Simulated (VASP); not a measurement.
# W3N4 (Pm-3m) in VASP: further runs

Runs on W3N4. Level: LDA. Tasks: single point, relaxation of volume and atoms at fixed shape.

All numbers are computed with VASP 6.6.1; they aren't measurements. Logs are shortened: lines on timing, memory, paths and dates and some standing lists are left out, and cuts for length are marked.

### Step 1. The cell of the first run

The structure is cubic, space group Pm-3m (No. 221). The conventional cell has a = 4.154 Å, b = 4.154 Å, c = 4.154 Å, α = 90.00°, β = 90.00°, γ = 90.00°. W (site symmetry 4/mmm) has 6 N at 2.08 Å within 2.8 Å. N (site symmetry m-3m) has 6 W at 2.08 Å within 2.8 Å. Within 2.8 Å of N (site symmetry 4/mmm) lie 4 W at 2.08 Å.

### Step 2. Single point, LDA

Input file INCAR:

```
SYSTEM = W3N4
PREC = Accurate
ENCUT = 520
EDIFF = 1E-7
ISMEAR = -1
SIGMA = 0.02
LREAL = .False.
LASPH = .True.
NELM = 100
ALGO = Normal
ISIF = 2
LWAVE = .False.
LCHARG = .True.
LELF = .True.
LVHAR = .True.
NBANDS = 40
```

Input file KPOINTS:

```
Automatic mesh
0
Gamma
  5 5 5
  0 0 0
```

Input file POSCAR:

```
W3N4
1.0
    4.1542358638      0.0000000000      0.0000000000
    0.0000000000      4.1542358638      0.0000000000
    0.0000000000      0.0000000000      4.1542358638
W N
3 4
Direct
    0.5000000000      0.5000000000      0.0000000000
    0.0000000000      0.5000000000      0.5000000000
    0.5000000000      0.0000000000      0.5000000000
    0.5000000000      0.5000000000      0.5000000000
    0.5000000000      0.0000000000      0.0000000000
    0.0000000000      0.5000000000      0.0000000000
    0.0000000000      0.0000000000      0.5000000000
```

Potentials or basis: VASP PAW LDA potentials, release 64 (W_sv, N).

On the command line:

```bash
$ cat potpaw_LDA.64/W_sv/POTCAR potpaw_LDA.64/N/POTCAR > POTCAR
$ mpirun -np 1 vasp_std > vasp.out
```

OUTCAR:

```text
SYSTEM = W3N4
   PREC = Accurate
   ENCUT = 520
   EDIFF = 1E-7
   ISMEAR = -1
   LREAL = .False.
   LASPH = .True.
   NELM = 100
   ISIF = 2

 ion  position               nearest neighbor table
   1  0.500  0.500  0.000-   4 2.08   5 2.08   6 2.08   4 2.08   5 2.08   6 2.08   3 2.94   3 2.94
                             3 2.94   2 2.94   3 2.94   2 2.94   2 2.94   2 2.94
   2  0.000  0.500  0.500-   4 2.08   6 2.08   7 2.08   6 2.08   7 2.08   4 2.08   3 2.94   3 2.94
                             1 2.94   1 2.94   3 2.94   1 2.94   1 2.94   3 2.94
   3  0.500  0.000  0.500-   4 2.08   5 2.08   7 2.08   5 2.08   4 2.08   7 2.08   2 2.94   1 2.94
                             2 2.94   1 2.94   1 2.94   2 2.94   1 2.94   2 2.94
   4  0.500  0.500  0.500-   1 2.08   2 2.08   3 2.08   1 2.08   3 2.08   2 2.08
   5  0.500  0.000  0.000-   1 2.08   3 2.08   3 2.08   1 2.08
   6  0.000  0.500  0.000-   1 2.08   2 2.08   2 2.08   1 2.08
   7  0.000  0.000  0.500-   2 2.08   3 2.08   2 2.08   3 2.08

  LATTYP: Found a simple cubic cell.
 ALAT       =     4.1542358638

  Lattice vectors:

 A1 = (   4.1542358638,   0.0000000000,   0.0000000000)
 A2 = (   0.0000000000,   4.1542358638,   0.0000000000)
 A3 = (   0.0000000000,   0.0000000000,   4.1542358638)

Analysis of symmetry for initial positions (statically):
=====================================================================
 Subroutine PRICEL returns:
 Original cell was already a primitive cell.

 Routine SETGRP: Setting up the symmetry group for a
 simple cubic supercell.

 Subroutine GETGRP returns: Found 48 space group operations
 (whereof 48 operations were pure point group operations)
 out of a pool of 48 trial point group operations.

The static configuration has the point symmetry O_h .

Analysis of symmetry for dynamics (positions and initial velocities):
=====================================================================
 Subroutine PRICEL returns:
 Original cell was already a primitive cell.

 Routine SETGRP: Setting up the symmetry group for a
 simple cubic supercell.

 Subroutine GETGRP returns: Found 48 space group operations
 (whereof 48 operations were pure point group operations)
 out of a pool of 48 trial point group operations.

The dynamic configuration has the point symmetry O_h .

 Subroutine INISYM returns: Found 48 space group operations
 (whereof 48 operations are pure point group operations),
 and found     1 'primitive' translations

----------------------------------------------------------------------------------------

                                     Primitive cell

  volume of cell :      71.6925

  direct lattice vectors                    reciprocal lattice vectors
     4.154235864  0.000000000  0.000000000     0.240718157  0.000000000  0.000000000
     0.000000000  4.154235864  0.000000000     0.000000000  0.240718157  0.000000000
     0.000000000  0.000000000  4.154235864     0.000000000  0.000000000  0.240718157

  length of vectors
     4.154235864  4.154235864  4.154235864     0.240718157  0.240718157  0.240718157

  position of ions in fractional coordinates (direct lattice)
     0.500000000  0.500000000  0.000000000
     0.000000000  0.500000000  0.500000000
     0.500000000  0.000000000  0.500000000
     0.500000000  0.500000000  0.500000000
     0.500000000  0.000000000  0.000000000
     0.000000000  0.500000000  0.000000000
     0.000000000  0.000000000  0.500000000

  ion indices of the primitive-cell ions
   primitive index   ion index
                 1           1
                 2           2
                 3           3
                 4           4
                 5           5
                 6           6
                 7           7

----------------------------------------------------------------------------------------

 KPOINTS: Automatic mesh

Automatic generation of k-mesh.
 Grid dimensions read from file:
 generate k-points for:    5    5    5

 Generating k-lattice:

  Cartesian coordinates                     Fractional coordinates (reciprocal lattice)
     0.048143631  0.000000000  0.000000000     0.200000000  0.000000000  0.000000000
     0.000000000  0.048143631  0.000000000     0.000000000  0.200000000  0.000000000
     0.000000000  0.000000000  0.048143631     0.000000000  0.000000000  0.200000000

  Length of vectors
     0.048143631  0.048143631  0.048143631

  Shift w.r.t. Gamma in fractional coordinates (k-lattice)
     0.000000000  0.000000000  0.000000000

 Subroutine IBZKPT returns following result:
 ===========================================

 Found     10 irreducible k-points:

 Following reciprocal coordinates:
            Coordinates               Weight
  0.000000  0.000000  0.000000      1.000000
  0.200000  0.000000  0.000000      6.000000
  0.400000  0.000000  0.000000      6.000000
  0.200000  0.200000  0.000000     12.000000
  0.400000  0.200000  0.000000     24.000000
  0.400000  0.400000  0.000000     12.000000
  0.200000  0.200000  0.200000      8.000000
  0.400000  0.200000  0.200000     24.000000
  0.400000  0.400000  0.200000     24.000000
  0.400000  0.400000  0.400000      8.000000
   k-points           NKPTS =     10   k-points in BZ     NKDIM =     10   number of bands    NBANDS=     40
   number of dos      NEDOS =    301   number of ions     NIONS =      7
   total plane-waves  NPLWV =  32768
   dimension x,y,z NGX =    32 NGY =   32 NGZ =   32
   dimension x,y,z NGXF=    64 NGYF=   64 NGZF=   64
   ions per type =               3   4
   NGX,Y,Z   is equivalent  to a cutoff of  12.81, 12.81, 12.81 a.u.
   NGXF,Y,Z  is equivalent  to a cutoff of  25.61, 25.61, 25.61 a.u.
 SYSTEM =  W3N4
   PREC   = accura    normal or accurate (medium, high low for compatibility)
   ISTART =      0    job   : 0-new  1-cont  2-samecut
   ICHARG =      2    charge: 1-file 2-atom 10-const
   ISPIN  =      1    spin polarized calculation?
   LNONCOLLINEAR =      F non collinear calculations
   LSORBIT =      F    spin-orbit coupling
   LASPH  =      T    aspherical Exc in radial PAW
   ENCUT  =  520.0 eV  38.22 Ry    6.18 a.u.   7.72  7.72  7.72*2*pi/ulx,y,z
   NELM   =    100;   NELMIN=  2; NELMDL= -5     # of ELM steps
   EDIFF  = 0.1E-06   stopping-criterion for ELM
   LREAL  =      F    real-space projection
   EDIFFG = 0.1E-05   stopping-criterion for IOM
   NSW    =      0    number of steps for IOM
   IBRION =     -1    ionic relax: 0-MD 1-quasi-New 2-CG
   NFREE  =      0    steps in history (QN), initial steepest desc. (CG)
   ISIF   =      2    stress and relaxation
   ISYM   =      2    0-nonsym 1-usesym 2-fastsym
   POTIM  = 0.5000    time-step for ionic-motion
   TEBEG  =    0.0;   TEEND  =   0.0 temperature during run
   PSTRESS=    0.0 pullay stress
   NELECT =      62.0000    total number of electrons
   NUPDOWN=      -1.0000    fix difference up-down
   EMIN   =  10.00;   EMAX   =-10.00  energy-range for DOS
   EFERMI =   0.00;   METHOD = LEGACY
   ISMEAR =    -1;   SIGMA  =   0.02  broadening in eV -4-tet -1-fermi 0-gaus
   EFERMI_NEDOS =   21; number of points for ismear=-14 and -15
   IALGO  =     38    algorithm
   IMIX   =      4    mixing-type and parameters
     AMIX     =   0.40;   BMIX     =  1.00
     AMIX_MAG =   1.60;   BMIX_MAG =  1.00
  volume/ion in A,a.u.               =      10.24        69.11
  Fermi-wavevector in a.u.,A,eV,Ry     =   1.559723  2.947450 33.099396  2.432737
  Thomas-Fermi vector in A             =   2.663040
   LORBIT       =      0    0 simple, 1 ext, 2 COOP (PROOUT), +10 PAW based schemes
   GGA     = CA    functional components
   LHFCALC =     F    Hartree Fock is set to
   AEXX    =    0.0000 exact exchange contribution
   IVDW    =     0    specifies the selected vdW correction
   LEPSILON=     F    determine dielectric tensor
   LRPA    =     F    only Hartree local field effects (RPA)
 non-spin polarized calculation
  energy-cutoff  :      520.00
  volume of cell :       71.69
 maximum number of plane-waves:      1947
 NGX is ok and might be reduce to    32
   NGX = 15   NGY = 15   NGZ = 15

 number of electron      62.0000002 magnetization

 Free energy of the ion-electron system (eV)
  ---------------------------------------------------
  ext. energy  EPLUGINS =         0.00000000
  ---------------------------------------------------
  free energy    TOTEN  =       -80.84533553 eV

  energy without entropy =      -80.84440242  energy(sigma->0) =      -80.84486897

 E-fermi :  10.9921     XC(G=0): -13.5429

 val. band max:       10.8820116574   @ k =   0.2000   0.0000   0.0000
 cond. band min:      11.0237909588   @ k =   0.4000   0.0000   0.0000
 fundamental gap:      0.1417793014
 Fermi energy:        10.9921341258

 k-point     1 :       0.0000    0.0000    0.0000
  band No.  band energies     occupation
      1     -64.2550      2.00000
      2     -64.1730      2.00000
      3     -64.1730      2.00000
      4     -29.1834      2.00000
      5     -29.1834      2.00000
      6     -29.1834      2.00000
[... 32 lines left out ...]
     39      13.9038      0.00000
     40      13.9038      0.00000

 k-point     2 :       0.2000    0.0000    0.0000
  band No.  band energies     occupation
      1     -64.2481      2.00000
      2     -64.1799      2.00000
      3     -64.1730      2.00000
      4     -29.1521      2.00000
      5     -29.1521      2.00000
      6     -29.1342      2.00000
[... 32 lines left out ...]
     39      13.5854      0.00000
     40      13.9068      0.00000

 k-point     3 :       0.4000    0.0000    0.0000
  band No.  band energies     occupation
      1     -64.2321      2.00000
      2     -64.1958      2.00000
      3     -64.1729      2.00000
      4     -29.0912      2.00000
      5     -29.0912      2.00000
      6     -29.0074      2.00000
[... 251 lines left out ...]
  band No.  band energies     occupation
      1     -64.2112      2.00000
      2     -64.1975      2.00000
      3     -64.1917      2.00000
      4     -29.4107      2.00000
      5     -29.0128      2.00000
      6     -28.9062      2.00000
[... 32 lines left out ...]
     39      16.4478      0.00000
     40      16.5768      0.00000

 k-point    10 :       0.4000    0.4000    0.4000
  band No.  band energies     occupation
      1     -64.2052      2.00000
      2     -64.1974      2.00000
      3     -64.1974      2.00000
      4     -29.5465      2.00000
      5     -29.0150      2.00000
      6     -29.0098      2.00000
[... 32 lines left out ...]
     39      17.8473      0.00000
     40      17.9002      0.00000

------------------------ aborting loop because EDIFF is reached ----------------------------------------

  FORCE on cell =-STRESS in cart. coord.  units (eV):
  Direction    XX          YY          ZZ          XY          YZ          ZX
  --------------------------------------------------------------------------------------
  -------------------------------------------------------------------------------------
  Total        1.3079496      1.3079496      1.3079496     -0.0000000     -0.0000000      0.0000000
  in kB       29.2299537     29.2299537     29.2299537     -0.0000000     -0.0000000      0.0000000
  external PRESSURE =      29.2299537 kB  Pullay stress =       0.0000000 kB

 VOLUME and BASIS-vectors are now :
 -----------------------------------------------------------------------------
  energy-cutoff  :      520.00
  volume of cell :       71.69
      direct lattice vectors                 reciprocal lattice vectors
     4.154235864  0.000000000  0.000000000     0.240718157  0.000000000  0.000000000
     0.000000000  4.154235864  0.000000000     0.000000000  0.240718157  0.000000000
     0.000000000  0.000000000  4.154235864     0.000000000  0.000000000  0.240718157

 POSITION                                       TOTAL-FORCE (eV/Angst)
 -----------------------------------------------------------------------------------
      2.07712      2.07712      0.00000         0.000000      0.000000      0.000000
      0.00000      2.07712      2.07712         0.000000      0.000000      0.000000
      2.07712      0.00000      2.07712         0.000000      0.000000      0.000000
      2.07712      2.07712      2.07712         0.000000      0.000000      0.000000
      2.07712      0.00000      0.00000         0.000000      0.000000      0.000000
      0.00000      2.07712      0.00000         0.000000      0.000000      0.000000
      0.00000      0.00000      2.07712         0.000000      0.000000      0.000000
 -----------------------------------------------------------------------------------
    total drift:                                0.000000     -0.000000     -0.000000

  FREE ENERGIE OF THE ION-ELECTRON SYSTEM (eV)
  ---------------------------------------------------
  free  energy   TOTEN  =       -80.8453355295 eV

  energy  without entropy=      -80.8444024177  energy(sigma->0) =      -80.84486897
```

Run time: 9.8 s. Hardware: 1 thread of Intel Xeon 6975P-C (Granite Rapids), shared host; peak memory 0.16 GiB.

What came out:

```
Free energy            : -80.8453 eV
Pressure               : 2.9 GPa
Band gap on the k mesh : zero (band 31 reaches 11.74 eV, above the bottom of band 32 at 9.85 eV)
```

Levels at points of the mesh, in eV from the Fermi level:
```tsv
k point	band 29	band 30	band 31	band 32	band 33	band 34
(0.00, 0.00, 0.00)	-2.07	-2.07	-2.07	-0.84	-0.84	-0.84
```

Caveat: spin-orbit coupling is left out, which moves the levels of the heavy elements.

[end of part 1 of 2]
